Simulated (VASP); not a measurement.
Input of a VASP 6.6.1 run:

INCAR

```
SYSTEM = Sc
ALGO = Normal ; EDIFF = 1E-6
ENCUT = 520 ; GGA = CA
ISIF = 2 ; ISMEAR = -1
LASPH = .TRUE. ; LCHARG = .FALSE.
LREAL = .FALSE. ; LWAVE = .FALSE.
NBANDS = 18 ; NELM = 100
PREC = Accurate ; SIGMA = 0.03
```

KPOINTS

```
k-points
0
G
  13 13 7
  0 0 0
```

The input POSCAR:

```
Sc
1.0
    3.3087978973     -0.0165439895     -0.0165439895
   -1.6687264638      2.8737750297     -0.0060555204
   -0.0263400000     -0.0263400000      5.2680000000
Sc
2
Direct
    0.3333333333      0.6666666667      0.2500000000
    0.6666666667      0.3333333333      0.7500000000
```

Potentials or basis: VASP PAW LDA potentials, release 64 (Sc_sv).

Run with:

```console
$ cat potpaw_LDA.64/Sc_sv/POTCAR > POTCAR
$ mpirun -np 1 vasp_std > vasp.out
```

**Question.** Predict the band gap on the k mesh.

**Answer.** Zero (bands 11 and 12 overlap by 1.19 eV).

**Question.** Estimate the largest force.

**Answer.** 0.013 eV/Å.

Stress tensor (GPa, compression positive):
```
-4.65  0.34  0.26
 0.34 -4.64  0.26
 0.26  0.26 -6.45
```

Caveat: the cell differs from its parent crystal (equal xy, yz and zx shear strains of -1 %); the cell stands under tension.

The LDA single point behind this (2 atoms in its input) took 5.9 min of wall time on one MPI rank of AMD EPYC 9R14 (Zen 4). The host was shared with other jobs.
